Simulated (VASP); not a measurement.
**CdTe: single point with PBE+D3(BJ)**

The system is CdTe, a slab with vacuum.

```
Cd Te
1.0
     4.69000    0.00000    0.00000
    -2.34500    4.06166    0.00000
     0.00000    0.00000   28.00000
Cd Te
1 1
Direct
  0.33333 0.66667 0.50000
  0.66667 0.33333 0.50000
```

```json
{
  "Program": "VASP 6.6.1",
  "Task": "single point",
  "Functional": "PBE",
  "Dispersion": "D3(BJ)",
  "Potentials or basis": "VASP PAW PBE potentials, release 64 (Cd, Te)",
  "Cutoff": "400 eV",
  "k mesh": "9 × 9 × 1",
  "Occupations": "gaussian, width 0.02 eV",
  "Spin": "no spin polarisation"
}
```

```
Band gap on the k mesh     : 1.02 eV (least direct gap 1.10 eV)
Dispersion energy per atom : -0.151 eV
```

Levels at points of the mesh, in eV from the valence-band top:
| k point | band 6 | band 7 | band 8 | band 9 | band 10 | band 11 | band 12 | band 13 |
| --- | --- | --- | --- | --- | --- | --- | --- | --- |
| (0.00, 0.00, 0.00) | -7.55 | -1.08 | -0.08 | -0.08 | 1.02 | 4.78 | 5.08 | 5.32 |

It took 88 s on 1 thread of Intel Xeon 8481C (shared host), peak memory 0.49 GiB.

Caveat: spin-orbit coupling is left out, which moves the levels of the heavy elements.
